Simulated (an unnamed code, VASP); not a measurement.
**Two plane-wave programs on Ga2AsP**

File POSCAR:

```
Ga2AsP
1.0
    3.6705514945      0.0000000000      0.0000000000
    0.0000000000      3.6705514945      0.0000000000
    0.0000000000      0.0000000000      5.3120193956
P Ga As
1 2 1
Direct
    0.0000000000      0.0000000000      0.0000000000
    0.0000000000      0.0000000000      0.5000000000
    0.5000000000      0.5000000000      0.0000000000
    0.5000000000      0.5000000000      0.5000000000
```

Contents of INCAR.step1:

```
SYSTEM = Ga2AsP
PREC = Accurate ; ENCUT = 520
EDIFF = 1E-5 ; ISMEAR = -1
SIGMA = 0.02 ; LREAL = .False.
LASPH = .True. ; NELM = 60
ALGO = Normal ; ISIF = 2
LWAVE = .True. ; GGA = PE
NBANDS = 26
```

INCAR.step2

```
SYSTEM = Ga2AsP
PREC = Accurate ; ENCUT = 520
EDIFF = 1E-6 ; ISMEAR = -1
SIGMA = 0.02 ; LREAL = .False.
LASPH = .True. ; NELM = 60
ALGO = Normal ; ISIF = 2
LWAVE = .False. ; LCHARG = .True.
GGA = PE ; LHFCALC = .True.
HFSCREEN = 0.2079 ; PRECFOCK = Normal
LELF = .True. ; LVHAR = .True.
ISTART = 1 ; NBANDS = 26
```

KPOINTS

```
regular mesh
0
Gamma
  4 4 2
  0 0 0
```

Input for the unnamed code:

```yaml
crystal:
  lattice:
    - [3.6705514945, 0.0, 0.0]
    - [0.0, 3.6705514945, 0.0]
    - [0.0, 0.0, 5.3120193956]
  atoms:
    - { symbol: P, position: [0.0, 0.0, 0.0] }
    - { symbol: Ga, position: [0.0, 0.0, 0.5] }
    - { symbol: As, position: [0.5, 0.5, 0.5] }
    - { symbol: Ga, position: [0.5, 0.5, 0.0] }
kpoints:
  mp_grid: { grid: [4, 4, 2] }
hamiltonian:
  xc: hse06
scf:
  occupations: { method: fermi_dirac, width: 0.02 }
  n_extra_bands: 5
output:
  forces: true
  stress: true
  eigenvalues: true
  write_density: true
  write_potential: true
  elf: true
  volumetric_format: npy
```

Alike in both runs: task single point; functional HSE06; k mesh 4 × 4 × 2; occupations fermi-dirac, width 0.02 eV; no spin polarisation.

|  | VASP | unnamed code |
| --- | --- | --- |
| version | VASP 6.6.1 | unnamed code |
| potentials or method | VASP PAW PBE potentials, release 64 (P, Ga_d, As) | plane waves, PAW |
| plane-wave cutoff (eV) | 520 | 420 |
| valence electrons in the cell | 36 | 46 |

|  | VASP | unnamed code | unnamed code less VASP |
| --- | --- | --- | --- |
| pressure (GPa) | 0.0 | 0.1 | +0.08 |

With one functional, cell and mesh, what is left measures potentials, basis and numerics. VASP's potentials hold 36 valence electrons a cell and the unnamed code's 46, so a difference there can come from the potentials and not from the codes. The unnamed code's warnings: filled band counts differ across k points, stress exchange threshold loose, stress scf threshold loose.

The k mesh is coarse, so the values compare programs but aren't converged.

Cost of the runs:

|  | unnamed code | VASP |
| --- | --- | --- |
| wall time | 7.8 s | not given |
| run on | 4 threads | 1 core |
| processor | AMD EPYC 9R45 (Zen 5) | Intel Xeon Platinum 8259CL (Skylake/Cascade Lake) |
| launch command | `dft run input.yaml --threads 4 --pin off --max-ram 3686MiB --backend cpu --events-out ev --progress --plain --runs-dir out` | `mpirun -np 1 vasp_std > vasp.out` |

Each time is that of a single run on a shared host, so it is rough. A run may also have computed things that aren't shown. The unnamed code was a development build.
